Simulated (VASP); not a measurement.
# Sr (Fm-3m) in VASP: further runs

Runs on Sr. Level: LDA. Tasks: single point.

All numbers are computed with VASP 6.6.1; they aren't measurements. Logs are shortened: lines on timing, memory, paths and dates and some standing lists are left out, and cuts for length are marked.

## Step 1: The cell of the first run

The structure is cubic, space group Fm-3m (No. 225). The conventional cell has a = 5.487 Å, b = 5.487 Å, c = 5.487 Å, α = 90.00°, β = 90.00°, γ = 90.00°. Sr (site symmetry m-3m) has 12 Sr at 3.88 Å within 5.1 Å.

## Step 2: Single point, LDA (41.30 Å³/atom)

The input, POSCAR:

```
Sr
1.0
    0.0000000000      2.7435886718      2.7435886718
    2.7435886718      0.0000000000      2.7435886718
    2.7435886718      2.7435886718      0.0000000000
Sr
1
Direct
    0.0000000000      0.0000000000      0.0000000000
```

The input, INCAR.step1:

```
PREC     = Accurate       # precision mode
ENCUT    = 520            # plane-wave cutoff, eV
EDIFF    = 1E-6           # SCF threshold, eV
ISMEAR   = -1             # smearing method
SIGMA    = 0.05           # smearing width, eV
LREAL    = F              # projectors in reciprocal space
LASPH    = T              # aspherical terms in the spheres
NELM     = 100            # most SCF steps
ALGO     = Normal         # electronic algorithm
ISIF     = 2              # what is computed and relaxed
LWAVE    = F              # write WAVECAR
LCHARG   = T              # write CHGCAR
GGA      = CA             # functional
NBANDS   = 11             # bands
```

The input, KPOINTS.step1:

```
regular mesh
0
Gamma
  13 13 13
```

The input, INCAR.step2:

```
PREC     = Accurate       # precision mode
ENCUT    = 520            # plane-wave cutoff, eV
EDIFF    = 1E-6           # SCF threshold, eV
ISMEAR   = -5             # smearing method
SIGMA    = 0.05           # smearing width, eV
LREAL    = F              # projectors in reciprocal space
LASPH    = T              # aspherical terms in the spheres
NELM     = 100            # most SCF steps
ALGO     = Normal         # electronic algorithm
ISIF     = 2              # what is computed and relaxed
LWAVE    = F              # write WAVECAR
LCHARG   = F              # write CHGCAR
GGA      = CA             # functional
LORBIT   = 11             # projections on sites
NBANDS   = 11             # bands
NEDOS    = 2001           # points of the DOS
ICHARG   = 11             # starting density
```

The input, KPOINTS.step2:

```
regular mesh
0
Gamma
  20 20 20
```

Potentials or basis: VASP PAW LDA potentials, release 64 (Sr_sv).

The run is started by

```bash
> cat potpaw_LDA.64/Sr_sv/POTCAR > POTCAR
> cp INCAR.step1 INCAR
> cp KPOINTS.step1 KPOINTS
> mpirun -np 1 vasp_std > vasp.out
> cp INCAR.step2 INCAR
> cp KPOINTS.step2 KPOINTS
> mpirun -np 1 vasp_std > vasp.out
```

OUTCAR:

```text
PREC = Accurate
   ENCUT = 520
   EDIFF = 1E-6
   ISMEAR = -5
   LREAL = F
   LASPH = T
   NELM = 100
   ISIF = 2
   GGA = CA
   LORBIT = 11
   ICHARG = 11

 ion  position               nearest neighbor table
   1  0.000  0.000  0.000-

  LATTYP: Found a face centered cubic cell.
 ALAT       =     5.4871773436

  Lattice vectors:

 A1 = (   0.0000000000,   2.7435886718,   2.7435886718)
 A2 = (   2.7435886718,   0.0000000000,   2.7435886718)
 A3 = (   2.7435886718,   2.7435886718,   0.0000000000)

Analysis of symmetry for initial positions (statically):
=====================================================================
 Subroutine PRICEL returns:
 Original cell was already a primitive cell.

 Routine SETGRP: Setting up the symmetry group for a
 face centered cubic supercell.

 Subroutine GETGRP returns: Found 48 space group operations
 (whereof 48 operations were pure point group operations)
 out of a pool of 48 trial point group operations.

The static configuration has the point symmetry O_h .

Analysis of symmetry for dynamics (positions and initial velocities):
=====================================================================
 Subroutine PRICEL returns:
 Original cell was already a primitive cell.

 Routine SETGRP: Setting up the symmetry group for a
 face centered cubic supercell.

 Subroutine GETGRP returns: Found 48 space group operations
 (whereof 48 operations were pure point group operations)
 out of a pool of 48 trial point group operations.

The dynamic configuration has the point symmetry O_h .

 Subroutine INISYM returns: Found 48 space group operations
 (whereof 48 operations are pure point group operations),
 and found     1 'primitive' translations

----------------------------------------------------------------------------------------

                                     Primitive cell

  volume of cell :      41.3035

  direct lattice vectors                    reciprocal lattice vectors
     0.000000000  2.743588672  2.743588672    -0.182243062  0.182243062  0.182243062
     2.743588672  0.000000000  2.743588672     0.182243062 -0.182243062  0.182243062
     2.743588672  2.743588672  0.000000000     0.182243062  0.182243062 -0.182243062

  length of vectors
     3.880020309  3.880020309  3.880020309     0.315654242  0.315654242  0.315654242

  position of ions in fractional coordinates (direct lattice)
     0.000000000  0.000000000  0.000000000

  ion indices of the primitive-cell ions
   primitive index   ion index
                 1           1

----------------------------------------------------------------------------------------

 KPOINTS: regular mesh

Automatic generation of k-mesh.
 Grid dimensions read from file:
 generate k-points for:   20   20   20

 Generating k-lattice:

  Cartesian coordinates                     Fractional coordinates (reciprocal lattice)
    -0.009112153  0.009112153  0.009112153     0.050000000  0.000000000  0.000000000
     0.009112153 -0.009112153  0.009112153     0.000000000  0.050000000  0.000000000
     0.009112153  0.009112153 -0.009112153     0.000000000  0.000000000  0.050000000

  Length of vectors
     0.015782712  0.015782712  0.015782712

  Shift w.r.t. Gamma in fractional coordinates (k-lattice)
     0.000000000  0.000000000  0.000000000

 TETIRR: Found   1093 inequivalent tetrahedra from    48000

 Subroutine IBZKPT returns following result:
 ===========================================

 Found    256 irreducible k-points:

 Following reciprocal coordinates:
            Coordinates               Weight
  0.000000  0.000000  0.000000      1.000000
  0.050000  0.000000  0.000000      8.000000
  0.100000  0.000000  0.000000      8.000000
  0.150000  0.000000  0.000000      8.000000
  0.200000  0.000000  0.000000      8.000000
  0.250000  0.000000  0.000000      8.000000
[... 16 lines left out ...]
 -0.400000  0.050000  0.000000     24.000000
 -0.350000  0.050000  0.000000     24.000000
 [... further k-points ...]
   k-points           NKPTS =    256   k-points in BZ     NKDIM =    256   number of bands    NBANDS=     11
   number of dos      NEDOS =   2001   number of ions     NIONS =      1
   total plane-waves  NPLWV =  27000
   dimension x,y,z NGX =    30 NGY =   30 NGZ =   30
   dimension x,y,z NGXF=    60 NGYF=   60 NGZF=   60
   ions per type =               1
   NGX,Y,Z   is equivalent  to a cutoff of  12.85, 12.85, 12.85 a.u.
   NGXF,Y,Z  is equivalent  to a cutoff of  25.71, 25.71, 25.71 a.u.
 SYSTEM =  unknown system
   PREC   = accura    normal or accurate (medium, high low for compatibility)
   ISTART =      0    job   : 0-new  1-cont  2-samecut
   ICHARG =     11    charge: 1-file 2-atom 10-const
   ISPIN  =      1    spin polarized calculation?
   LNONCOLLINEAR =      F non collinear calculations
   LSORBIT =      F    spin-orbit coupling
   LASPH  =      T    aspherical Exc in radial PAW
   ENCUT  =  520.0 eV  38.22 Ry    6.18 a.u.   7.21  7.21  7.21*2*pi/ulx,y,z
   NELM   =    100;   NELMIN=  2; NELMDL=  0     # of ELM steps
   EDIFF  = 0.1E-05   stopping-criterion for ELM
   LREAL  =      F    real-space projection
   EDIFFG = 0.1E-04   stopping-criterion for IOM
   NSW    =      0    number of steps for IOM
   IBRION =     -1    ionic relax: 0-MD 1-quasi-New 2-CG
   NFREE  =      0    steps in history (QN), initial steepest desc. (CG)
   ISIF   =      2    stress and relaxation
   ISYM   =      2    0-nonsym 1-usesym 2-fastsym
   POTIM  = 0.5000    time-step for ionic-motion
   TEBEG  =    0.0;   TEEND  =   0.0 temperature during run
   PSTRESS=    0.0 pullay stress
   NELECT =      10.0000    total number of electrons
   NUPDOWN=      -1.0000    fix difference up-down
   EMIN   =  10.00;   EMAX   =-10.00  energy-range for DOS
   EFERMI =   0.00;   METHOD = LEGACY
   ISMEAR =    -5;   SIGMA  =   0.05  broadening in eV -4-tet -1-fermi 0-gaus
   EFERMI_NEDOS =   21; number of points for ismear=-14 and -15
   IALGO  =     38    algorithm
   IMIX   =      4    mixing-type and parameters
     AMIX     =   0.40;   BMIX     =  1.00
     AMIX_MAG =   1.60;   BMIX_MAG =  1.00
  volume/ion in A,a.u.               =      41.30       278.73
  Fermi-wavevector in a.u.,A,eV,Ry     =   1.020342  1.928167 14.165000  1.041098
  Thomas-Fermi vector in A             =   2.153906
   LORBIT       =     11    0 simple, 1 ext, 2 COOP (PROOUT), +10 PAW based schemes
   GGA     = CA    functional components
   LHFCALC =     F    Hartree Fock is set to
   AEXX    =    0.0000 exact exchange contribution
   IVDW    =     0    specifies the selected vdW correction
   LEPSILON=     F    determine dielectric tensor
   LRPA    =     F    only Hartree local field effects (RPA)
 non-spin polarized calculation
 Fermi weights with tetrahedron method with Bloechl corrections
  energy-cutoff  :      520.00
  volume of cell :       41.30
 maximum number of plane-waves:      1139
 NGX is ok and might be reduce to    30

 number of electron      10.0000000 magnetization

 Free energy of the ion-electron system (eV)
  ---------------------------------------------------
  ext. energy  EPLUGINS =         0.00000000
  ---------------------------------------------------
  free energy    TOTEN  =        -1.83809204 eV

  energy without entropy =       -1.83809204  energy(sigma->0) =       -1.83809204

 E-fermi :   2.4644     XC(G=0):  -8.5091

 val. band max:        2.4480235978   @ k =  -0.3500   0.3500   0.1500
 cond. band min:       2.4793104883   @ k =   0.5000   0.5000   0.0000
 fundamental gap:      0.0312868905
 Fermi energy:         2.4643610289

 k-point     1 :       0.0000    0.0000    0.0000
  band No.  band energies     occupation
      1     -33.4495      2.00000
      2     -15.3256      2.00000
      3     -15.3256      2.00000
      4     -15.3256      2.00000
      5      -1.5499      2.00000
      6       5.0435      0.00000
      7       5.0435      0.00000
      8       5.0435      0.00000
      9       7.0294      0.00000
     10       7.0294      0.00000
     11      10.5832      0.00000

 k-point     2 :       0.0500    0.0000    0.0000
  band No.  band energies     occupation
      1     -33.4482      2.00000
      2     -15.3395      2.00000
      3     -15.3273      2.00000
      4     -15.3273      2.00000
      5      -1.4948      2.00000
      6       4.9615      0.00000
      7       5.0711      0.00000
      8       5.0711      0.00000
      9       6.9887      0.00000
     10       6.9887      0.00000
     11      10.7293      0.00000

 k-point     3 :       0.1000    0.0000    0.0000
  band No.  band energies     occupation
      1     -33.4444      2.00000
      2     -15.3796      2.00000
      3     -15.3322      2.00000
      4     -15.3322      2.00000
      5      -1.3329      2.00000
      6       4.7433      0.00000
      7       5.1448      0.00000
      8       5.1448      0.00000
      9       6.8895      0.00000
     10       6.8895      0.00000
     11      11.1150      0.00000

 k-point     4 :       0.1500    0.0000    0.0000
  band No.  band energies     occupation
      1     -33.4385      2.00000
      2     -15.4411      2.00000
      3     -15.3399      2.00000
      4     -15.3399      2.00000
      5      -1.0735      2.00000
      6       4.4483      0.00000
      7       5.2341      0.00000
      8       5.2341      0.00000
      9       6.7946      0.00000
     10       6.7946      0.00000
     11      11.4030      0.00000
[... 239 lines left out ...]
 k-point    22 :      -0.4500    0.0500    0.0000
  band No.  band energies     occupation
      1     -33.3961      2.00000
      2     -15.8478      2.00000
      3     -15.4041      2.00000
      4     -15.3941      2.00000
      5       1.1771      2.00000
      6       3.1616      0.00000
      7       4.7734      0.00000
      8       4.8878      0.00000
      9       8.3181      0.00000
     10       8.5315      0.00000
     11       9.9143      0.00000

 k-point    23 :      -0.4000    0.0500    0.0000
  band No.  band energies     occupation
      1     -33.3991      2.00000
      2     -15.8202      2.00000
      3     -15.4024      2.00000
      4     -15.3880      2.00000
      5       0.9917      2.00000
      6       3.2141      0.00000
      7       4.8216      0.00000
      8       4.9381      0.00000
      9       7.9621      0.00000
     10       8.3733      0.00000
     11       9.9048      0.00000

 k-point    24 :      -0.3500    0.0500    0.0000
  band No.  band energies     occupation
      1     -33.4043      2.00000
      2     -15.7714      2.00000
      3     -15.3973      2.00000
      4     -15.3795      2.00000
      5       0.6762      2.00000
      6       3.3238      0.00000
      7       4.9079      0.00000
      8       5.0316      0.00000
      9       7.5262      0.00000
     10       8.0490      0.00000
     11      10.0134      0.00000

 [... further k-points ...]

------------------------ aborting loop because EDIFF is reached ----------------------------------------

  FORCE on cell =-STRESS in cart. coord.  units (eV):
  Direction    XX          YY          ZZ          XY          YZ          ZX
  --------------------------------------------------------------------------------------
  -------------------------------------------------------------------------------------
  Total        0.7528834      0.7528834      0.7528834     -0.0000000      0.0000000     -0.0000000
  in kB       29.2046027     29.2046027     29.2046027     -0.0000000      0.0000000     -0.0000000
  external PRESSURE =      29.2046027 kB  Pullay stress =       0.0000000 kB

 VOLUME and BASIS-vectors are now :
 -----------------------------------------------------------------------------
  energy-cutoff  :      520.00
  volume of cell :       41.30
      direct lattice vectors                 reciprocal lattice vectors
     0.000000000  2.743588672  2.743588672    -0.182243062  0.182243062  0.182243062
     2.743588672  0.000000000  2.743588672     0.182243062 -0.182243062  0.182243062
     2.743588672  2.743588672  0.000000000     0.182243062  0.182243062 -0.182243062

 POSITION                                       TOTAL-FORCE (eV/Angst)
 -----------------------------------------------------------------------------------
      0.00000      0.00000      0.00000        -0.000000     -0.000000     -0.000000
 -----------------------------------------------------------------------------------
    total drift:                                0.000000      0.000000      0.000000

  FREE ENERGIE OF THE ION-ELECTRON SYSTEM (eV)
  ---------------------------------------------------
  free  energy   TOTEN  =        -1.8380920432 eV

  energy  without entropy=       -1.8380920432  energy(sigma->0) =       -1.83809204

 total charge

# of ion       s       p       d       tot
------------------------------------------
    1        2.085   5.697   0.213   7.996
```

Run time: 63 s. Hardware: 1 thread of Intel Xeon Platinum 8488C (Sapphire Rapids), shared host; peak memory 0.23 GiB.

Results:

| Quantity | Value |
| --- | --- |
| Valence electrons inside the program's atomic spheres | Sr 8.00 |

## Step 3: Single point, LDA

This run uses another cell than the first one, of 48.59 Å³/atom.

The input, POSCAR:

```
Sr
1.0
    0.0000000000      2.8963165491      2.8963165491
    2.8963165491      0.0000000000      2.8963165491
    2.8963165491      2.8963165491      0.0000000000
Sr
1
Direct
    0.0000000000      0.0000000000      0.0000000000
```

The input, INCAR.step1:

```
SYSTEM = Sr
  ALGO = Normal
  EDIFF = 1E-7
  ENCUT = 520
  ISIF = 2
  ISMEAR = -1
  LASPH = .TRUE.
  LCHARG = .TRUE.
  LREAL = .FALSE.
  LWAVE = .FALSE.
  NBANDS = 11
  NELM = 60
  PREC = Accurate
  SIGMA = 0.05
```

The input, KPOINTS.step1:

```
k-points
0
G
  13 13 13
  0 0 0
```

The input, INCAR.step2:

```
SYSTEM = Sr
  ALGO = Normal
  EDIFF = 1E-7
  ENCUT = 520
  ICHARG = 11
  ISIF = 2
  ISMEAR = -5
  LASPH = .TRUE.
  LCHARG = .FALSE.
  LORBIT = 10
  LREAL = .FALSE.
  LWAVE = .FALSE.
  NEDOS = 2001
  NELM = 60
  PREC = Accurate
  SIGMA = 0.05
```

The input, KPOINTS.step2:

```
k-points
0
G
  20 20 20
  0 0 0
```

Potentials or basis: VASP PAW LDA potentials, release 64 (Sr_sv).

The run is started by

```bash
> cat potpaw_LDA.64/Sr_sv/POTCAR > POTCAR
> cp INCAR.step1 INCAR
> cp KPOINTS.step1 KPOINTS
> mpirun -np 1 vasp_std > vasp.out
> cp INCAR.step2 INCAR
> cp KPOINTS.step2 KPOINTS
> mpirun -np 1 vasp_std > vasp.out
```

Run time: 83 s. Hardware: 1 thread of Intel Xeon 8481C, shared host; peak memory 0.24 GiB.

Results (log left out):

```
Valence electrons inside the program's atomic spheres : Sr 7.94
```

Levels at points of the mesh, in eV from the valence-band top:
```csv
k point,band 3,band 4,band 5,band 6,band 7,band 8
"(0.00, 0.00, 0.00)",-18.19,-18.19,-3.85,2.36,2.36,2.36
"(0.50, 0.00, 0.00)",-18.23,-18.23,-1.25,0.31,2.19,2.19
"(0.50, 0.50, 0.00)",-18.30,-18.30,-0.82,0.16,1.40,5.25
```

## Step 4: Single point, LDA (36.44 Å³/atom)

This run uses another cell than the first one, of 36.44 Å³/atom.

The input, POSCAR:

```
Sr
1.0
    0.0000000000      2.6314782224      2.6314782224
    2.6314782224      0.0000000000      2.6314782224
    2.6314782224      2.6314782224      0.0000000000
Sr
1
Direct
    0.0000000000      0.0000000000      0.0000000000
```

The input, INCAR.step1:

```
  PREC = Accurate
  ENCUT = 520
  EDIFF = 1E-6
  ISMEAR = -1
  SIGMA = 0.05
  LREAL = F
  LASPH = T
  NELM = 60
  ALGO = Normal
  ISIF = 2
  LWAVE = F
  LCHARG = T
  GGA = CA
  NBANDS = 11
```

The input, KPOINTS.step1:

```
Automatic mesh
0
Gamma
  13 13 13
```

The input, INCAR.step2:

```
  PREC = Accurate
  ENCUT = 520
  EDIFF = 1E-6
  ISMEAR = -5
  SIGMA = 0.05
  LREAL = F
  LASPH = T
  NELM = 60
  ALGO = Normal
  ISIF = 2
  LWAVE = F
  LCHARG = F
  GGA = CA
  LORBIT = 11
  NEDOS = 2001
  ICHARG = 11
```

The input, KPOINTS.step2:

```
Automatic mesh
0
Gamma
  20 20 20
```

The run is started by

```bash
> cat potpaw_LDA.64/Sr_sv/POTCAR > POTCAR
> cp INCAR.step1 INCAR
> cp KPOINTS.step1 KPOINTS
> mpirun -np 1 vasp_std > vasp.out
> cp INCAR.step2 INCAR
> cp KPOINTS.step2 KPOINTS
> mpirun -np 1 vasp_std > vasp.out
```

It took 89 s on 1 thread of Intel Xeon (Emerald Rapids), shared host; peak memory 0.21 GiB.

The run converged. Its results:

* Valence electrons inside the program's atomic spheres: Sr 8.05

Levels at points of the mesh, in eV from the Fermi level:
```tsv
k point	band 1	band 2	band 3	band 4	band 5	band 6	band 7	band 8	band 9
(0.00, 0.00, 0.00)	-35.71	-17.48	-17.48	-17.48	-4.10	2.74	2.74	2.74	5.00
(0.50, 0.00, 0.00)	-35.62	-18.27	-17.58	-17.58	-1.35	1.15	2.50	2.50	6.67
(0.50, 0.50, 0.00)	-35.59	-18.21	-17.75	-17.75	-1.19	-0.14	2.60	6.71	7.19
```

## Step 5: Single point, LDA (36.44 Å³/atom)

This run uses another cell than the first one, of 36.44 Å³/atom.

POSCAR is that of step 4.

INCAR.step1 is that of step 4.

KPOINTS.step1 is that of step 4.

INCAR.step2 is that of step 4.

KPOINTS.step2 is that of step 4.

The run is started by

```bash
> cat potpaw_LDA.64/Sr_sv/POTCAR > POTCAR
> cp INCAR.step1 INCAR
> cp KPOINTS.step1 KPOINTS
> mpirun -np 1 vasp_std > vasp.out
> cp INCAR.step2 INCAR
> cp KPOINTS.step2 KPOINTS
> mpirun -np 1 vasp_std > vasp.out
```

Run time: 84 s. Hardware: 1 thread of Oxide Virtual Turin-like, shared host; peak memory 0.17 GiB.

The run converged. Its results:

* Valence electrons inside the program's atomic spheres: Sr 8.05

Levels at points of the mesh, in eV from the Fermi level:
```
           k point  band 3  band 4  band 5  band 6  band 7  band 8
(0.00, 0.00, 0.00)  -17.48  -17.48   -4.10    2.74    2.74    2.74
(0.50, 0.00, 0.00)  -17.58  -17.58   -1.35    1.15    2.50    2.50
(0.50, 0.50, 0.00)  -17.75  -17.75   -1.19   -0.14    2.60    6.71
```
